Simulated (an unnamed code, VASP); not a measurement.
**Two plane-wave programs on InGaO2**

The input INCAR:

```
PREC = Accurate
ENCUT = 600
EDIFF = 1E-6
ISMEAR = 0
SIGMA = 0.1
LREAL = False
LASPH = True
NELM = 200
ALGO = Normal
ISIF = 2
LWAVE = False
LCHARG = False
ISPIN = 2
MAGMOM = 0 0 1 1
LORBIT = 11
GGA = PE
NBANDS = 31
GGA_COMPAT = False
```

File KPOINTS:

```
Automatic mesh
0
Gamma
  6 6 4
```

POSCAR

```
InGaO2
1.0
    3.1614442200      0.0000000000      0.0000000000
    0.0000000000      3.5220035800      0.0000000000
    0.0000000000      0.0000000000      5.7064073900
In Ga O
1 1 2
Direct
    0.5000000000      0.5000000000      0.5000000000
    0.0000000000      0.0000000000      0.0000000000
    0.5000000000      0.0000000000      0.2460425300
    0.5000000000      0.0000000000      0.7539574700
```

Input for the unnamed code:

```yaml
crystal:
  lattice:
    - [3.16144422, 0.0, 0.0]
    - [0.0, 3.52200358, 0.0]
    - [0.0, 0.0, 5.70640739]
  atoms:
    - { symbol: In, position: [0.5, 0.5, 0.5] }
    - { symbol: Ga, position: [0.0, 0.0, 0.0] }
    - { symbol: O, position: [0.5, 0.0, 0.24604253], spin: 1.0 }
    - { symbol: O, position: [0.5, 0.0, 0.75395747], spin: 1.0 }
basis:
  ecutwfc: 420
kpoints:
  mp_grid: { grid: [6, 6, 4] }
hamiltonian:
  xc: pbe
scf:
  occupations: { method: gaussian, width: 0.1 }
  lower_state_search: "off"
output:
  forces: true
  stress: true
  eigenvalues: true
  populations: true
magnetization:
  spin_polarized: true
```

Change from the starting cell: species swapped into the AgPdO2 type (Pmmm, No. 47).

Alike in both runs: task single point; functional PBE; k mesh 6 × 6 × 4; occupations gaussian, width 0.1 eV; collinear spin.

```csv
,VASP,unnamed code
version,VASP 6.6.1,unnamed code
potentials or method,"VASP PAW PBE potentials, release 64 (In_d, Ga_d, O)","scalar-relativistic, plane waves, PAW"
plane-wave cutoff (eV),600,420
valence electrons in the cell,38,38
```

The unnamed code gave:

- gap on the k mesh at the Fermi level (eV): none
- pressure (GPa): -4.5
- traceless stress, the component that is largest in VASP (GPa): 7.81
- rms of the force components (eV/Å): 0.707
- net moment per atom (μB): 0.00

Problem. Estimate VASP's values.

Solution. gap on the k mesh at the Fermi level (eV): none; pressure (GPa): -4.4; traceless stress, the component that is largest in VASP (GPa): 7.59; rms of the force components (eV/Å): 0.695; net moment per atom (μB): 0.00.

Atom by atom the forces differ by 0.013 eV/Å (rms over components). A gap of «none» marks a metal or a gap that the smearing closes. With one functional, cell and mesh, what is left measures potentials, basis and numerics. The unnamed code's warnings: seeded moment not kept.

Run times:

|  | unnamed code | VASP |
| --- | --- | --- |
| wall time | 10 s | not given |
| run on | 1 thread | 1 core |
| processor | Intel Xeon 6975P-C (Granite Rapids) | Intel Xeon Platinum 8259CL (Skylake/Cascade Lake) |
| launch command | `dft run input.yaml --threads 1 --pin off --max-ram 2560MiB --backend cpu --events-out ev --progress --plain --runs-dir out` | `mpirun -np 1 vasp_std > vasp.out` |

Each time is that of a single run on a host shared with other jobs, which can slow it. A run may also have computed things that aren't shown. The unnamed code was a development build. These times show the scale of the cost.
